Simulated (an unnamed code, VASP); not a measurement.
**Two plane-wave programs on YAl3N4**

The input INCAR:

```
SYSTEM = YAl3N4
PREC     = Accurate       ! precision mode
ENCUT    = 600            ! plane-wave cutoff, eV
EDIFF    = 1E-6           ! SCF threshold, eV
ISMEAR   = 0              ! smearing method
SIGMA    = 0.1            ! smearing width, eV
LREAL    = .False.        ! projectors in reciprocal space
LASPH    = .True.         ! aspherical terms in the spheres
NELM     = 100            ! most SCF steps
ALGO     = Normal         ! electronic algorithm
ISIF     = 3              ! what is computed and relaxed
LWAVE    = .False.        ! write WAVECAR
LCHARG   = .False.        ! write CHGCAR
GGA      = PE             ! functional
IBRION   = 2              ! ionic algorithm
NSW      = 90             ! ionic steps
EDIFFG   = -0.04          ! ionic threshold
```

File KPOINTS:

```
regular mesh
0
Gamma
  6 6 2
  0 0 0
```

POSCAR

```
YAl3N4
1.0
    3.4059072300      0.0000000000      0.0000000000
    0.0000000000      3.4059072300      0.0000000000
    0.0000000000      0.0000000000      9.6333604000
Y Al N
1 3 4
Direct
    0.5000000000      0.5000000000      0.0000000000
    0.0000000000      0.0000000000      0.7500000000
    0.0000000000      0.0000000000      0.2500000000
    0.5000000000      0.5000000000      0.5000000000
    0.0000000000      0.0000000000      0.0000000000
    0.5000000000      0.5000000000      0.2500000000
    0.0000000000      0.0000000000      0.5000000000
    0.5000000000      0.5000000000      0.7500000000
```

Input for the unnamed code:

```yaml
crystal:
  lattice:
    - [3.40590723, 0.0, 0.0]
    - [0.0, 3.40590723, 0.0]
    - [0.0, 0.0, 9.6333604]
  atoms:
    - { symbol: "Y", position: [0.5, 0.5, 0.0] }
    - { symbol: Al, position: [0.0, 0.0, 0.75] }
    - { symbol: Al, position: [0.0, 0.0, 0.25] }
    - { symbol: Al, position: [0.5, 0.5, 0.5] }
    - { symbol: "N", position: [0.0, 0.0, 0.0] }
    - { symbol: "N", position: [0.5, 0.5, 0.25] }
    - { symbol: "N", position: [0.0, 0.0, 0.5] }
    - { symbol: "N", position: [0.5, 0.5, 0.75] }
basis:
  ecutwfc: 420
kpoints:
  mp_grid: { grid: [6, 6, 2] }
hamiltonian:
  xc: pbe
scf:
  occupations: { method: gaussian, width: 0.1 }
  lower_state_search: "off"
output:
  forces: true
  stress: true
  eigenvalues: true
relax:
  adjacent_minimum: "off"
  f_tol: 0.04
  max_steps: 70
  cell: { stress_tol: 0.4 }
```

Alike in both runs: task relaxation of cell and atoms; functional PBE; k mesh 6 × 6 × 2; occupations gaussian, width 0.1 eV; no spin polarisation.

```csv
,VASP,unnamed code
version,VASP 6.6.1,unnamed code
potentials or method,"VASP PAW PBE potentials, release 64 (Y_sv, Al, N), cutoff 600 eV","scalar-relativistic, plane waves, PAW"
valence electrons in the cell,40,40
```

The unnamed code gave:

```
gap on the k mesh at the Fermi level, each at its own relaxed structure (eV) : 0.86
relaxed volume (Å³/atom)                                                     : 10.51
relaxed length of the cell vector where the two differ most in proportion (Å)              : 3.157
```

Question: What did VASP give for the same quantities?

Answer: gap on the k mesh at the Fermi level, each at its own relaxed structure (eV): 0.85; relaxed volume (Å³/atom): 10.49; relaxed length of the cell vector where the two differ most in proportion (Å): 3.153.

Noted on VASP's run: the volume moved by over 15 %.

Run times:

|  | unnamed code | VASP |
| --- | --- | --- |
| wall time | 42 s | not given |
| run on | 1 thread | 1 core |
| processor | Intel Xeon Platinum 8259CL (Skylake/Cascade Lake) | Intel Xeon Platinum 8375C (Ice Lake) |
| launch command | `dft run input.yaml --threads 1 --pin off --max-ram 2560MiB --backend cpu --events-out ev --progress --plain --runs-dir out` | `mpirun -np 1 vasp_std > vasp.out` |

Each time is that of a single run on a host shared with other jobs, which can slow it. The unnamed code's time covers its whole relaxation, of 10 steps. The unnamed code was a development build. These times show the scale of the cost.
